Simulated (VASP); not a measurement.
Input of a VASP 6.6.1 run:

Contents of INCAR:

```
SYSTEM = HfTi3N4
PREC     = Accurate       ! precision mode
ENCUT    = 520            ! plane-wave cutoff, eV
EDIFF    = 1E-7           ! SCF threshold, eV
ISMEAR   = 0              ! smearing method
SIGMA    = 0.1            ! smearing width, eV
LREAL    = .FALSE.        ! projectors in reciprocal space
LASPH    = .TRUE.         ! aspherical terms in the spheres
NELM     = 80             ! most SCF steps
ALGO     = Normal         ! electronic algorithm
ISIF     = 2              ! what is computed and relaxed
LWAVE    = .FALSE.        ! write WAVECAR
LCHARG   = .FALSE.        ! write CHGCAR
GGA      = PE             ! functional
NBANDS   = 43             ! bands
```

KPOINTS

```
regular mesh
0
G
  12 12 6
  0 0 0
```

The input POSCAR:

```
HfTi3N4
1.0
    3.0737782918      0.0000000000      0.0000000000
    0.0000000000      3.0737782918      0.0000000000
    0.0000000000      0.0000000000      8.6756982119
Hf Ti N
1 3 4
Direct
    0.0000000000      0.0000000000      0.0000000000
    0.5000000000      0.5000000000      0.2637363008
    0.0000000000      0.0000000000      0.5000000000
    0.5000000000      0.5000000000      0.7362636992
    0.0000000000      0.0000000000      0.2557942003
    0.5000000000      0.5000000000      0.5000000000
    0.0000000000      0.0000000000      0.7442057997
    0.5000000000      0.5000000000      0.0000000000
```

Potentials or basis: VASP PAW PBE potentials, release 64 (Hf_pv, Ti_sv, N).

Command:

```sh
$ cat potpaw_PBE.64/Hf_pv/POTCAR potpaw_PBE.64/Ti_sv/POTCAR potpaw_PBE.64/N/POTCAR > POTCAR
$ mpirun -np 1 vasp_std > vasp.out
```

(1) Predict the largest force.

(2) What does it give for the band gap on the k mesh?

## Answers

(1) 0.077 eV/Å.

(2) zero (bands 33 and 34 overlap by 3.09 eV).

Caveat: spin-orbit coupling is left out, which moves the levels of the heavy elements.

Timing: the PBE single point behind this (8 atoms in its input) needed 4.1 min of wall time on one MPI rank of Intel Xeon 6975P-C (Granite Rapids). The host was shared, so the time is rough.
